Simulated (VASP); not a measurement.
## SiO2: single point with r2SCAN

The system is SiO2.

```
Si O
1.0
     4.18477    0.00000    0.00000
     0.00000    4.18477    0.00000
     0.00000    0.00000    2.66842
Si O
2 4
Direct
  0.00000 0.00000 0.00000
  0.50000 0.50000 0.50000
  0.30610 0.30610 0.00000
  0.19390 0.80610 0.50000
  0.69390 0.69390 0.00000
  0.80610 0.19390 0.50000
```

```
Program             : VASP 6.6.1
Task                : single point
Functional          : r2SCAN
Potentials or basis : VASP PAW PBE potentials, release 64 (Si, O)
Cutoff              : 520 eV
k mesh              : 6 × 6 × 8
Occupations         : gaussian, width 0.02 eV
Spin                : no spin polarisation
```

```json
{"Pressure": "0.5 GPa", "Largest force": "0.024 eV/Å", "Band gap on the k mesh": "6.52 eV"}
```

Forces in eV/Å, atoms in the order of the input:
```
Si   0.000  0.000  0.000
Si   0.000  0.000  0.000
O   -0.017 -0.017  0.000
O    0.017 -0.017  0.000
O    0.017  0.017  0.000
O   -0.017  0.017  0.000
```

Stress tensor (GPa, compression positive):
```
0.20 0.00 0.00
0.00 0.20 0.00
0.00 0.00 1.15
```

Levels at points of the mesh, in eV from the valence-band top:
```tsv
k point	band 13	band 14	band 15	band 16	band 17	band 18	band 19	band 20
(0.00, 0.00, 0.00)	-2.52	-0.88	-0.88	0.00	6.52	7.64	9.48	9.48
(0.50, 0.00, 0.00)	-2.72	-2.72	-1.08	-1.08	8.70	8.70	10.06	10.06
(0.50, 0.50, 0.00)	-2.68	-2.68	-2.32	-2.32	8.40	8.40	11.05	11.05
(0.00, 0.00, 0.50)	-3.11	-3.11	-2.71	-2.71	10.14	10.14	13.74	13.74
(0.50, 0.00, 0.50)	-2.31	-2.31	-1.80	-1.80	9.81	9.81	10.89	10.89
(0.50, 0.50, 0.50)	-1.79	-1.79	-1.60	-1.60	8.16	8.16	12.00	12.00
```

Wall time 3.4 min on 1 thread of AMD EPYC 7R43 64-Core Processor (Zen 3), with other jobs on the host, peak memory 0.15 GiB.

Caveat: the PAW data sets were made with another functional, which shifts forces and pressure a little. A k mesh can miss the band edges.
